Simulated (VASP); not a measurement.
A run of VASP 6.6.1 is set up as follows.

File INCAR:

```
SYSTEM = GdN
PREC     = Accurate       ! precision mode
ENCUT    = 600            ! plane-wave cutoff, eV
EDIFF    = 1E-6           ! SCF threshold, eV
ISMEAR   = 0              ! smearing method
SIGMA    = 0.05           ! smearing width, eV
LREAL    = .False.        ! projectors in reciprocal space
LASPH    = .True.         ! aspherical terms in the spheres
NELM     = 200            ! most SCF steps
ALGO     = Normal         ! electronic algorithm
ISIF     = 2              ! what is computed and relaxed
LWAVE    = .False.        ! write WAVECAR
LCHARG   = .False.        ! write CHGCAR
ISPIN    = 2              ! spin polarisation
MAGMOM   = 7.32 -0.37     ! initial moments
LORBIT   = 11             ! projections on sites
NUPDOWN  = 6.3            ! fixed moment
LMAXMIX  = 6              ! l up to which the mixer works
LDAU     = .True.         ! DFT+U
LDAUTYPE = 2            
LDAUL    = 3 -1           ! shell
LDAUU    = 1 0            ! U, eV
LDAUJ    = 0 0          
LDAUPRINT= 1            
GGA      = CA             ! functional
NBANDS   = 22             ! bands
GGA_COMPAT= .False.
```

File KPOINTS:

```
Automatic mesh
0
Gamma
  6 6 6
  0 0 0
```

Contents of POSCAR:

```
GdN
1.0
    2.9935546500      0.0000000000      0.0000000000
    0.0000000000      2.9935546500      0.0000000000
    0.0000000000      0.0000000000      2.9935546500
Gd N
1 1
Direct
    0.0000000000      0.0000000000      0.0000000000
    0.5000000000      0.5000000000      0.5000000000
```

Potentials or basis: VASP PAW PBE potentials, release 64 (Gd, N).

The run is started by

```sh
$ cat potpaw_PBE.64/Gd/POTCAR potpaw_PBE.64/N/POTCAR > POTCAR
$ mpirun -np 1 vasp_std > vasp.out
```

Q: Estimate the pressure.

A: -5.0 GPa.

Eigenvalues of the final occupation matrices:
| site | spin | trace | eigenvalues |
| --- | --- | --- | --- |
| site 1 f | 1 | 6.89 | 0.98 0.98 0.98 0.98 0.99 0.99 0.99 |
| site 1 f | 2 | 0.21 | 0.01 0.01 0.01 0.04 0.04 0.04 0.05 |

Caveat: the cell stands under tension; the PAW data sets were made with another functional, which shifts forces and pressure a little; spin-orbit coupling is left out, which moves the levels of the heavy elements; the total moment is fixed, so each spin has its own Fermi level and the state may be an excited one; a cell with one magnetic atom can't hold antiferromagnetic order, which such compounds often take.

Time and hardware: the LDA+U single point behind this (2 atoms in its input) took 34 s of wall time on one MPI rank of Intel Xeon (Emerald Rapids). The host was shared with other jobs, which can slow a run.
